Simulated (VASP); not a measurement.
# Zr2N (P4_2/mnm) in VASP: further runs

The runs below take Zr2N through single point, relaxation of cell and atoms, with PBEsol.

All numbers are computed with VASP 6.6.1; they aren't measurements. Logs are shortened: lines on timing, memory, paths and dates and some standing lists are left out, and cuts for length are marked.

## (1) The cell of the first run

The structure is tetragonal, space group P4_2/mnm (No. 136). Conventional cell: a = 5.365 Å, b = 5.365 Å, c = 3.278 Å, α = 90.00°, β = 90.00°, γ = 90.00°. Within 3.3 Å of Zr (site symmetry m2m) lie 3 N at 2.25 Å and 11 Zr at 3.08 to 3.28 Å. Within 3.0 Å of N (site symmetry mmm) lie 6 Zr at 2.25 Å.

## (2) Single point, PBEsol

INCAR

```
PREC = Accurate ; ENCUT = 520
EDIFF = 1E-6 ; ISMEAR = 0
SIGMA = 0.1 ; LREAL = False
LASPH = True ; NELM = 80
ALGO = Normal ; ISIF = 2
LWAVE = False ; LCHARG = False
GGA = PS ; NBANDS = 38
```

KPOINTS

```
Automatic mesh
0
Gamma
  4 4 4
```

POSCAR

```
Zr2N
1.0
    5.3652980457      0.0000000000      0.0000000000
    0.0000000000      5.3652980457      0.0000000000
    0.0000000000      0.0000000000      3.2775362910
Zr N
4 2
Direct
    0.2967510771      0.2967510771      0.0000000000
    0.7032489229      0.7032489229      0.0000000000
    0.7967510771      0.2032489229      0.5000000000
    0.2032489229      0.7967510771      0.5000000000
    0.0000000000      0.0000000000      0.0000000000
    0.5000000000      0.5000000000      0.5000000000
```

Potentials or basis: VASP PAW PBE potentials, release 64 (Zr_sv, N).

Run with:

```sh
cat potpaw_PBE.64/Zr_sv/POTCAR potpaw_PBE.64/N/POTCAR > POTCAR
mpirun -np 1 vasp_std > vasp.out
```

OUTCAR:

```text
PREC = Accurate
   ENCUT = 520
   EDIFF = 1E-6
   ISMEAR = 0
   LREAL = False
   LASPH = True
   NELM = 80
   ISIF = 2
   GGA = PS

 ion  position               nearest neighbor table
   1  0.297  0.297  0.000-   6 2.25   6 2.25   5 2.25   2 3.08   4 3.18   3 3.18   4 3.18   3 3.18
                             4 3.18   4 3.18   3 3.18   3 3.18   2 3.86   2 3.86
   2  0.703  0.703  0.000-   6 2.25   6 2.25   5 2.25   1 3.08   4 3.18   3 3.18   4 3.18   3 3.18
                             3 3.18   3 3.18   4 3.18   4 3.18   1 3.86   1 3.86
   3  0.797  0.203  0.500-   5 2.25   5 2.25   6 2.25   4 3.08   1 3.18   1 3.18   2 3.18   2 3.18
                             2 3.18   2 3.18   1 3.18   1 3.18   4 3.86   4 3.86
   4  0.203  0.797  0.500-   5 2.25   5 2.25   6 2.25   3 3.08   1 3.18   1 3.18   2 3.18   2 3.18
                             1 3.18   1 3.18   2 3.18   2 3.18   3 3.86   3 3.86
   5  0.000  0.000  0.000-   3 2.25   4 2.25   3 2.25   4 2.25   1 2.25   2 2.25
   6  0.500  0.500  0.500-   1 2.25   2 2.25   1 2.25   2 2.25   3 2.25   4 2.25

  LATTYP: Found a simple tetragonal cell.
 ALAT       =     5.3652980457
 C/A-ratio  =     0.6108768354

  Lattice vectors:

 A1 = (   5.3652980457,   0.0000000000,   0.0000000000)
 A2 = (   0.0000000000,   5.3652980457,   0.0000000000)
 A3 = (   0.0000000000,   0.0000000000,   3.2775362910)

Analysis of symmetry for initial positions (statically):
=====================================================================
 Subroutine PRICEL returns:
 Original cell was already a primitive cell.

 Routine SETGRP: Setting up the symmetry group for a
 simple tetragonal supercell.

 Subroutine GETGRP returns: Found 16 space group operations
 (whereof  8 operations were pure point group operations)
 out of a pool of 16 trial point group operations.

The static configuration has the point symmetry D_2h.
 The point group associated with its full space group is D_4h.

Analysis of symmetry for dynamics (positions and initial velocities):
=====================================================================
 Subroutine PRICEL returns:
 Original cell was already a primitive cell.

 Routine SETGRP: Setting up the symmetry group for a
 simple tetragonal supercell.

 Subroutine GETGRP returns: Found 16 space group operations
 (whereof  8 operations were pure point group operations)
 out of a pool of 16 trial point group operations.

The dynamic configuration has the point symmetry D_2h.
 The point group associated with its full space group is D_4h.

 Subroutine INISYM returns: Found 16 space group operations
 (whereof  8 operations are pure point group operations),
 and found     1 'primitive' translations

----------------------------------------------------------------------------------------

                                     Primitive cell

  volume of cell :      94.3485

  direct lattice vectors                    reciprocal lattice vectors
     5.365298046  0.000000000  0.000000000     0.186382936  0.000000000  0.000000000
     0.000000000  5.365298046  0.000000000     0.000000000  0.186382936  0.000000000
     0.000000000  0.000000000  3.277536291     0.000000000  0.000000000  0.305107224

  length of vectors
     5.365298046  5.365298046  3.277536291     0.186382936  0.186382936  0.305107224

  position of ions in fractional coordinates (direct lattice)
     0.296751077  0.296751077  0.000000000
     0.703248923  0.703248923  0.000000000
     0.796751077  0.203248923  0.500000000
     0.203248923  0.796751077  0.500000000
     0.000000000  0.000000000  0.000000000
     0.500000000  0.500000000  0.500000000

  ion indices of the primitive-cell ions
   primitive index   ion index
                 1           1
                 2           2
                 3           3
                 4           4
                 5           5
                 6           6

----------------------------------------------------------------------------------------

 KPOINTS: Automatic mesh

Automatic generation of k-mesh.
 Grid dimensions read from file:
 generate k-points for:    4    4    4

 Generating k-lattice:

  Cartesian coordinates                     Fractional coordinates (reciprocal lattice)
     0.046595734  0.000000000  0.000000000     0.250000000  0.000000000  0.000000000
     0.000000000  0.046595734  0.000000000     0.000000000  0.250000000  0.000000000
     0.000000000  0.000000000  0.076276806     0.000000000  0.000000000  0.250000000

  Length of vectors
     0.046595734  0.046595734  0.076276806

  Shift w.r.t. Gamma in fractional coordinates (k-lattice)
     0.000000000  0.000000000  0.000000000

 Subroutine IBZKPT returns following result:
 ===========================================

 Found     18 irreducible k-points:

 Following reciprocal coordinates:
            Coordinates               Weight
  0.000000  0.000000  0.000000      1.000000
  0.250000  0.000000  0.000000      4.000000
[... 51 lines left out ...]
   LHFCALC =     F    Hartree Fock is set to
   AEXX    =    0.0000 exact exchange contribution
   IVDW    =     0    specifies the selected vdW correction
   LEPSILON=     F    determine dielectric tensor
   LRPA    =     F    only Hartree local field effects (RPA)
 non-spin polarized calculation
 Gauss-broadening in eV      SIGMA  =   0.10
  energy-cutoff  :      520.00
  volume of cell :       94.35
 maximum number of plane-waves:      2572
 NGX is ok and might be reduce to    40

 number of electron      57.9999998 magnetization

 Free energy of the ion-electron system (eV)
  ---------------------------------------------------
  ext. energy  EPLUGINS =         0.00000000
  ---------------------------------------------------
  free energy    TOTEN  =       -61.78268449 eV

  energy without entropy =      -61.75806081  energy(sigma->0) =      -61.77037265

 E-fermi :   9.8668     XC(G=0): -11.9608

 val. band max:        9.8239629409   @ k =   0.5000   0.0000   0.2500
 cond. band min:       9.8946263305   @ k =   0.2500   0.2500   0.2500
 fundamental gap:      0.0706633896
 Fermi energy:         9.8667589707

 k-point     1 :       0.0000    0.0000    0.0000
  band No.  band energies     occupation
      1     -38.6570      2.00000
      2     -38.4986      2.00000
      3     -38.4986      2.00000
      4     -38.4353      2.00000
      5     -17.6852      2.00000
      6     -17.0336      2.00000
[... 30 lines left out ...]
     37      12.8481      0.00000
     38      12.8821      0.00000

 k-point     2 :       0.2500    0.0000    0.0000
  band No.  band energies     occupation
      1     -38.6357      2.00000
      2     -38.5251      2.00000
      3     -38.4878      2.00000
      4     -38.4417      2.00000
      5     -17.5761      2.00000
      6     -17.0676      2.00000
[... 30 lines left out ...]
     37      12.8052      0.00000
     38      13.5584      0.00000

 k-point     3 :       0.5000    0.0000    0.0000
  band No.  band energies     occupation
      1     -38.5825      2.00000
      2     -38.5825      2.00000
      3     -38.4630      2.00000
      4     -38.4630      2.00000
      5     -17.3244      2.00000
      6     -17.3244      2.00000
[... 30 lines left out ...]
     37      13.2636      0.00000
     38      13.2636      0.00000

 k-point     4 :       0.2500    0.2500    0.0000
  band No.  band energies     occupation
      1     -38.6160      2.00000
      2     -38.5225      2.00000
      3     -38.5010      2.00000
      4     -38.4515      2.00000
      5     -17.4734      2.00000
      6     -17.0497      2.00000
[... 30 lines left out ...]
     37      13.2728      0.00000
     38      13.5388      0.00000
[... 457 lines left out ...]
      4     -38.4611      2.00000
      5     -17.3675      2.00000
      6     -17.2605      2.00000
[... 30 lines left out ...]
     37      14.3125      0.00000
     38      14.7896      0.00000

 k-point    17 :       0.5000    0.2500    0.5000
  band No.  band energies     occupation
      1     -38.5020      2.00000
      2     -38.5020      2.00000
      3     -38.4625      2.00000
      4     -38.4625      2.00000
      5     -17.3901      2.00000
      6     -17.3901      2.00000
[... 30 lines left out ...]
     37      14.4077      0.00000
     38      14.4077      0.00000

 k-point    18 :       0.5000    0.5000    0.5000
  band No.  band energies     occupation
      1     -38.5011      2.00000
      2     -38.5011      2.00000
      3     -38.4633      2.00000
      4     -38.4633      2.00000
      5     -17.4717      2.00000
      6     -17.4717      2.00000
[... 30 lines left out ...]
     37      14.7085      0.00000
     38      14.7085      0.00000

------------------------ aborting loop because EDIFF is reached ----------------------------------------

  FORCE on cell =-STRESS in cart. coord.  units (eV):
  Direction    XX          YY          ZZ          XY          YZ          ZX
  --------------------------------------------------------------------------------------
  -------------------------------------------------------------------------------------
  Total        0.1475996      0.1475996      0.1649811     -0.0000000      0.0000000      0.0000000
  in kB        2.5064584      2.5064584      2.8016223     -0.0000000      0.0000000      0.0000000
  external PRESSURE =       2.6048463 kB  Pullay stress =       0.0000000 kB

 VOLUME and BASIS-vectors are now :
 -----------------------------------------------------------------------------
  energy-cutoff  :      520.00
  volume of cell :       94.35
      direct lattice vectors                 reciprocal lattice vectors
     5.365298046  0.000000000  0.000000000     0.186382936  0.000000000  0.000000000
     0.000000000  5.365298046  0.000000000     0.000000000  0.186382936  0.000000000
     0.000000000  0.000000000  3.277536291     0.000000000  0.000000000  0.305107224

 POSITION                                       TOTAL-FORCE (eV/Angst)
 -----------------------------------------------------------------------------------
      1.59216      1.59216      0.00000        -0.004811     -0.004811     -0.000000
      3.77314      3.77314      0.00000         0.004811      0.004811      0.000000
      4.27481      1.09049      1.63877        -0.004811      0.004811      0.000000
      1.09049      4.27481      1.63877         0.004811     -0.004811     -0.000000
      0.00000      0.00000      0.00000         0.000000     -0.000000      0.000000
      2.68265      2.68265      1.63877         0.000000     -0.000000      0.000000
 -----------------------------------------------------------------------------------
    total drift:                                0.000000      0.000000     -0.000000

  FREE ENERGIE OF THE ION-ELECTRON SYSTEM (eV)
  ---------------------------------------------------
  free  energy   TOTEN  =       -61.7826844878 eV

  energy  without entropy=      -61.7580608094  energy(sigma->0) =      -61.77037265
```

Wall time 35 s (1 thread of AMD EPYC 9R45 (Zen 5), shared host); peak memory 0.18 GiB.

Results:

| Quantity | Value |
| --- | --- |
| Free energy | -61.7827 eV |
| Pressure | 0.3 GPa |
| Largest force | 0.007 eV/Å |
| Band gap on the k mesh | zero (bands 29 and 30 overlap by 2.60 eV) |

Forces in eV/Å, atoms in the order of the input:
```
Zr  -0.005 -0.005  0.000
Zr   0.005  0.005  0.000
Zr  -0.005  0.005  0.000
Zr   0.005 -0.005  0.000
N    0.000  0.000  0.000
N    0.000  0.000  0.000
```

Caveat: the k points lie up to 0.48 Å⁻¹ apart, too coarse for converged energies and pressures of a metal; the PAW data sets were made with another functional, which shifts forces and pressure a little.

## (3) Single point, PBEsol

INCAR

```
  ALGO = Normal
  EDIFF = 1E-6
  ENCUT = 520
  GGA = PS
  ISIF = 2
  ISMEAR = 0
  LASPH = T
  LCHARG = T
  LELF = T
  LREAL = F
  LVHAR = T
  LWAVE = F
  NBANDS = 38
  NELM = 100
  PREC = Accurate
  SIGMA = 0.1
```

KPOINTS

```
k-points
0
Gamma
  4 4 6
```

POSCAR

```
Zr2N
1.0
    5.3698839397      0.0000000000      0.0000000000
    0.0000000000      5.3698839397      0.0000000000
    0.0000000000      0.0000000000      3.2712559848
Zr N
4 2
Direct
    0.2957195510      0.2957195510      0.0000000000
    0.7042804490      0.7042804490      0.0000000000
    0.7957195510      0.2042804490      0.5000000000
    0.2042804490      0.7957195510      0.5000000000
    0.0000000000      0.0000000000      0.0000000000
    0.5000000000      0.5000000000      0.5000000000
```

Potentials or basis: VASP PAW PBE potentials, release 64 (Zr_sv, N).

Run with:

```sh
cat potpaw_PBE.64/Zr_sv/POTCAR potpaw_PBE.64/N/POTCAR > POTCAR
mpirun -np 1 vasp_std > vasp.out
```

Run time: 43 s. Hardware: 1 thread of AMD EPYC 9R45 (Zen 5), shared host; peak memory 0.19 GiB.

Results (log left out):

```yaml
Free_energy: -61.8305 eV
Pressure: 0.2 GPa
Largest_force: 0.006 eV/Å
Band_gap_on_the_k_mesh: zero (bands 29 and 30 overlap by 2.58 eV)
```

Forces in eV/Å, atoms in the order of the input:
```
Zr  -0.004 -0.004  0.000
Zr   0.004  0.004  0.000
Zr  -0.004  0.004  0.000
Zr   0.004 -0.004  0.000
N    0.000  0.000  0.000
N    0.000  0.000  0.000
```

Levels at points of the mesh, in eV from the Fermi level:
```tsv
k point	band 26	band 27	band 28	band 29	band 30	band 31	band 32	band 33	band 34	band 35
(0.00, 0.00, 0.00)	-1.95	0.43	0.60	0.82	1.10	1.10	1.37	1.46	1.46	2.41
(0.50, 0.00, 0.00)	-1.95	-0.93	-0.93	1.51	1.51	1.59	1.59	1.81	1.81	3.23
(0.50, 0.50, 0.00)	-1.42	-1.06	-1.06	0.98	0.98	1.40	1.40	1.71	1.71	2.05
(0.00, 0.00, 0.50)	-1.09	-1.08	-1.08	-1.07	-1.07	2.00	2.00	3.18	3.18	3.88
(0.50, 0.00, 0.50)	-1.77	-0.81	-0.81	-0.70	-0.70	1.59	1.59	3.46	3.46	3.85
(0.50, 0.50, 0.50)	-1.49	-0.89	-0.89	-0.16	-0.16	1.26	1.26	2.76	2.76	4.04
```

Caveat: the PAW data sets were made with another functional, which shifts forces and pressure a little.

## (4) Relaxation of cell and atoms, PBEsol

This run uses another cell than the first one, of 16.15 Å³/atom.

INCAR

```
SYSTEM = Zr2N
PREC     = Accurate       ! precision mode
ENCUT    = 600            ! plane-wave cutoff, eV
EDIFF    = 1E-6           ! SCF threshold, eV
ISMEAR   = 0              ! smearing method
SIGMA    = 0.1            ! smearing width, eV
LREAL    = .False.        ! projectors in reciprocal space
LASPH    = .True.         ! aspherical terms in the spheres
NELM     = 100            ! most SCF steps
ALGO     = Normal         ! electronic algorithm
ISIF     = 3              ! what is computed and relaxed
LWAVE    = .False.        ! write WAVECAR
LCHARG   = .False.        ! write CHGCAR
GGA      = PS             ! functional
IBRION   = 2              ! ionic algorithm
NSW      = 80             ! ionic steps
EDIFFG   = -0.01          ! ionic threshold
```

KPOINTS

```
regular mesh
0
Gamma
  2 2 4
  0 0 0
```

POSCAR

```
Zr2N
1.0
    5.4130027300      0.0000000000      0.0000000000
    0.0000000000      5.4130027300      0.0000000000
    0.0000000000      0.0000000000      3.3077891900
Zr N
4 2
Direct
    0.2961254600      0.2961254600      0.0000000000
    0.7038745400      0.7038745400      0.0000000000
    0.7961254600      0.2038745400      0.5000000000
    0.2038745400      0.7961254600      0.5000000000
    0.0000000000      0.0000000000      0.0000000000
    0.5000000000      0.5000000000      0.5000000000
```

Run with:

```sh
cat potpaw_PBE.64/Zr_sv/POTCAR potpaw_PBE.64/N/POTCAR > POTCAR
mpirun -np 1 vasp_std > vasp.out
```

Run time: 2 min. Hardware: 1 thread of AMD EPYC 9R45 (Zen 5), shared host; peak memory 0.23 GiB.

The run converged. Its results:

```yaml
Free_energy: -61.9768 eV
Relaxed_volume: 15.68 Å³/atom
Relaxed_cell: a = 5.356 Å, b = 5.356 Å, c = 3.279 Å, α = 90.00°, β = 90.00°, γ = 90.00°
Space_group_after_relaxing_to_0.1_Å: P4_2/mnm (No. 136)
Energy_gained_by_relaxing: 9.2 meV/atom
Ionic_steps: 8
Pressure_after_relaxing: 0.0 GPa
Band_gap_on_the_k_mesh: zero (bands 29 and 30 overlap by 2.55 eV)
```

Stress tensor (GPa, compression positive):
```
-0.01  0.00  0.00
 0.00 -0.01  0.00
 0.00  0.00 -0.10
```

Step by step:
| step | energy change (eV) | largest force (eV/Å) | pressure (GPa) | volume (Å³) |
| --- | --- | --- | --- | --- |
| 1 | 0.0000 | 0.1966 | -5.23 | 96.92 |
| 2 | 0.0779 | 0.2494 | 9.89 | 89.71 |
| 3 | -0.0492 | 0.2104 | 0.08 | 94.10 |
| 4 | -0.0492 | 0.2109 | 0.20 | 94.05 |
| 5 | -0.0544 | 0.0649 | 0.10 | 94.03 |
| 6 | -0.0549 | 0.0041 | 0.07 | 94.02 |
| 7 | -0.0549 | 0.0007 | -0.12 | 94.12 |
| 8 | -0.0549 | 0.0013 | -0.04 | 94.08 |

Final structure:
```
CELL_PARAMETERS angstrom
5.35626 0.00000 0.00000
0.00000 5.35626 0.00000
0.00000 0.00000 3.27918
ATOMIC_POSITIONS crystal
Zr 0.29391 0.29391 0.00000
Zr 0.70609 0.70609 0.00000
Zr 0.79391 0.20609 0.50000
Zr 0.20609 0.79391 0.50000
N 0.00000 0.00000 0.00000
N 0.50000 0.50000 0.50000
```

Levels at points of the mesh, in eV from the Fermi level:
| k point | band 26 | band 27 | band 28 | band 29 | band 30 | band 31 | band 32 | band 33 | band 34 |
| --- | --- | --- | --- | --- | --- | --- | --- | --- | --- |
| (0.00, 0.00, 0.00) | -1.97 | 0.49 | 0.59 | 0.77 | 1.12 | 1.12 | 1.45 | 1.45 | 1.49 |
| (0.50, 0.00, 0.00) | -1.96 | -0.92 | -0.92 | 1.52 | 1.52 | 1.56 | 1.56 | 1.85 | 1.85 |
| (0.50, 0.50, 0.00) | -1.40 | -1.06 | -1.06 | 0.91 | 0.91 | 1.40 | 1.40 | 1.72 | 1.72 |
| (0.00, 0.00, 0.50) | -1.07 | -1.05 | -1.05 | -1.03 | -1.03 | 1.98 | 1.98 | 3.16 | 3.16 |
| (0.50, 0.00, 0.50) | -1.76 | -0.79 | -0.79 | -0.70 | -0.70 | 1.61 | 1.61 | 3.46 | 3.46 |
| (0.50, 0.50, 0.50) | -1.54 | -0.90 | -0.90 | -0.13 | -0.13 | 1.36 | 1.36 | 2.88 | 2.88 |

Caveat: the k points lie up to 0.59 Å⁻¹ apart in the final cell, too coarse for converged energies and pressures of a metal; the PAW data sets were made with another functional, which shifts forces and pressure a little.

## (5) Overview

```tsv
task	cell	k mesh	cutoff (eV)	gap on the mesh (eV)	pressure (GPa)	largest force (eV/Å)
single point	a = 5.365, b = 5.365, c = 3.278 Å, 6 atoms, atomic positions A	4 × 4 × 4	520	none	0.3	0.01
single point	a = 5.370, b = 5.370, c = 3.271 Å, 6 atoms, atomic positions B	4 × 4 × 6	520	none	0.2	0.01
relaxation of cell and atoms	relaxed from a = 5.413, b = 5.413, c = 3.308 Å, 6 atoms, atomic positions C	2 × 2 × 4	600	none	0.0	-
```

Alike in all rows: level PBEsol; potentials or basis VASP PAW PBE potentials, release 64 (Zr_sv, N); no spin polarisation; smearing gaussian 0.1 eV.

Caveats: some runs use coarse meshes; the PAW data sets were made with another functional, which shifts forces and pressure a little.

Absolute energies hang on the potentials; compare differences alone.

The gap in the log of VASP goes by the Fermi energy; the results here count the filled bands.